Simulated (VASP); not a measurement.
# Ca4Ti3CuO12 (a cell with a defect): single point with PBEsol

Ca4Ti3CuO12 (a cell with a defect):

```
Ca Cu Ti O
1.0
     7.68261    0.00000    0.00000
     0.00000    7.68261    0.00000
     0.00000    0.00000    7.68261
Ca Cu Ti O
8 2 6 24
Cartesian
  7.5724 7.6668 7.4990
  7.5243 0.0386 3.7160
  0.1472 3.8148 0.2008
  0.2242 3.8837 3.9829
  3.6221 7.6307 7.5435
  3.7016 0.0315 3.6327
  3.9929 3.7970 0.1241
  3.9571 3.8451 4.0219
  1.9218 1.9233 1.9243
  1.9263 5.7635 5.7651
  1.9139 1.9184 5.7645
  1.9141 5.7658 1.9285
  5.7696 1.9097 1.8952
  5.7497 1.8945 5.7481
  5.7563 5.7452 1.9102
  5.7671 5.7431 5.7446
  1.5996 1.6134 7.6359
  2.2549 2.2275 3.8954
  1.6046 6.0756 0.0625
  2.2510 5.4510 3.7895
  6.0490 2.2434 0.0149
  5.4875 1.6233 3.8514
  6.0578 5.4560 0.0087
  5.4717 6.0915 3.8627
  0.0017 2.2463 2.2672
  0.0087 1.6469 5.4799
  0.0014 5.4897 2.2316
  0.0193 6.0830 5.4485
  3.8487 1.6010 1.5888
  3.8492 2.1955 6.0503
  3.8491 6.0465 1.6283
  3.8375 5.4527 6.1001
  1.7116 0.0381 2.3090
  2.3037 7.6455 5.5333
  2.1333 3.8061 1.5400
  1.5567 3.8811 5.9984
  6.1113 0.0112 1.7031
  5.5758 0.0105 6.1411
  5.4198 3.8499 2.1592
  5.9673 3.8555 5.4058
```

```
Program             : VASP 6.6.1
Task                : single point
Functional          : PBEsol
Potentials or basis : VASP PAW PBE potentials, release 64 (Ca_sv, Cu, Ti_sv, O)
Cutoff              : 520 eV
k mesh              : 1 × 1 × 1, shifted
Occupations         : fermi-dirac, width 0.05 eV
Spin                : collinear spin
```

```yaml
Pressure: -5.7 GPa
Largest_force: 0.215 eV/Å
Band_gap_on_the_k_mesh: 0.15 eV
Net_moment: 2.00 μB per cell
Site_moments: Ca -0.00; Cu +0.40, +0.39; Ti +0.02, +0.03, +0.01, -0.00, +0.00 (each value once); O +0.14, +0.15, +0.00, +0.07, +0.01, +0.06, +0.04, -0.00 (each value once) μB
Valence_electrons_inside_the_program's_atomic_spheres: Ca 8.15, 8.14 (each value once); Cu 9.83, 9.84; Ti 10.31, 10.32, 10.29, 10.28 (each value once); O 4.97, 5.03, 5.02, 4.96 (each value once)
```

Forces on the atoms (eV/Å):
```
Ca   0.007 -0.025  0.012
Ca   0.032 -0.022  0.015
Ca   0.004  0.007 -0.008
Ca   0.009  0.013  0.006
Ca   0.000 -0.003  0.004
Ca   0.000 -0.003  0.011
Ca  -0.022  0.014 -0.026
Ca  -0.022  0.021  0.005
Cu   0.014 -0.023 -0.006
Cu   0.025 -0.004  0.003
Ti   0.031 -0.006  0.011
Ti   0.029  0.016  0.005
Ti   0.016  0.031  0.037
Ti   0.030  0.024  0.034
Ti   0.017  0.027  0.011
Ti   0.026  0.053  0.047
O    0.008  0.009  0.119
O   -0.021 -0.008 -0.117
O   -0.022  0.000 -0.068
O    0.016 -0.013  0.068
O    0.035 -0.011 -0.049
O   -0.064 -0.029  0.006
O   -0.016  0.008 -0.002
O    0.024 -0.018 -0.052
O   -0.059  0.015 -0.021
O   -0.017  0.022  0.004
O   -0.047  0.032 -0.005
O   -0.127  0.024 -0.012
O    0.044 -0.007  0.007
O   -0.021 -0.011  0.001
O    0.029 -0.037  0.023
O    0.081 -0.023 -0.016
O   -0.042 -0.198 -0.012
O   -0.022  0.187 -0.020
O    0.029  0.212  0.018
O    0.006 -0.191  0.008
O    0.003 -0.009 -0.014
O   -0.021  0.002 -0.019
O    0.002 -0.019 -0.005
O    0.006 -0.059 -0.002
```

Stress tensor (GPa, compression positive):
```
-5.74 -0.01  1.24
-0.01 -7.34  0.19
 1.24  0.19 -4.09
```

Levels at points of the mesh, in eV from the valence-band top:
Spin up:
| k point | band 156 | band 157 | band 158 | band 159 | band 160 | band 161 | band 162 | band 163 | band 164 | band 165 |
| --- | --- | --- | --- | --- | --- | --- | --- | --- | --- | --- |
| (0.25, 0.25, 0.25) | -0.46 | -0.45 | -0.41 | -0.07 | -0.04 | 0.16 | 0.17 | 2.66 | 2.84 | 2.88 |
Spin down:
```csv
k point,band 154,band 155,band 156,band 157,band 158,band 159,band 160,band 161,band 162,band 163
"(0.25, 0.25, 0.25)",-0.48,-0.45,-0.41,-0.40,-0.38,0.42,0.43,0.50,0.54,2.66
```

Run time: 56 min on 1 thread of AMD EPYC (Zen 3) (shared host), peak memory 0.92 GiB.

Caveat: the PAW data sets were made with another functional, which shifts forces and pressure a little.
